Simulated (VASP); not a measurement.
Wanted: the native input for a VASP 6.6.1 run.

```
Task                   : single point
Functional             : LDA
Potentials or basis    : VASP PAW LDA potentials, release 64 (Re, S)
Cutoff                 : 520 eV
k mesh                 : 12 × 12 × 12
Occupations            : gaussian, width 0.05 eV
Spin                   : collinear spin
Starting moments       : [0.05, 0.0] μB
Dipole correction      : no
Further INCAR settings : ALGO = Normal; EDIFF = 1e-06; NBANDS = 18
```

The structure of ReS lies in POSCAR:

```
ReS
1.0
    0.0000000000      2.6183291373      2.6183291373
    2.6183291373      0.0000000000      2.6183291373
    2.6183291373      2.6183291373      0.0000000000
Re S
1 1
Direct
    0.0000000000      0.0000000000      0.0000000000
    0.2500000000      0.2500000000      0.2500000000
```

These files were run (other wordings do the same):

INCAR

```
SYSTEM = ReS
ALGO = Normal
EDIFF = 1E-6
ENCUT = 520
ISIF = 2
ISMEAR = 0
ISPIN = 2
LASPH = .True.
LCHARG = .False.
LMAXMIX = 4
LORBIT = 11
LREAL = .False.
LWAVE = .False.
MAGMOM = 0.05 0
NBANDS = 18
NELM = 150
PREC = Accurate
SIGMA = 0.05
```

KPOINTS

```
k-points
0
Gamma
  12 12 12
  0 0 0
```

Potentials or basis: VASP PAW LDA potentials, release 64 (Re, S).

Run with:

```sh
$ cat potpaw_LDA.64/Re/POTCAR potpaw_LDA.64/S/POTCAR > POTCAR
$ mpirun -np 1 vasp_std > vasp.out
```

Results of the run:

The pressure is -6.7 GPa and the net moment is 0.00 μB per cell. The valence electrons inside the program's atomic spheres are Re 6.18; S 3.67.

Caveat: the cell stands under tension.

It took 51 s on 1 thread of AMD EPYC 9R45 96-Core Processor (Zen 5), on a shared host, peak memory 0.17 GiB.
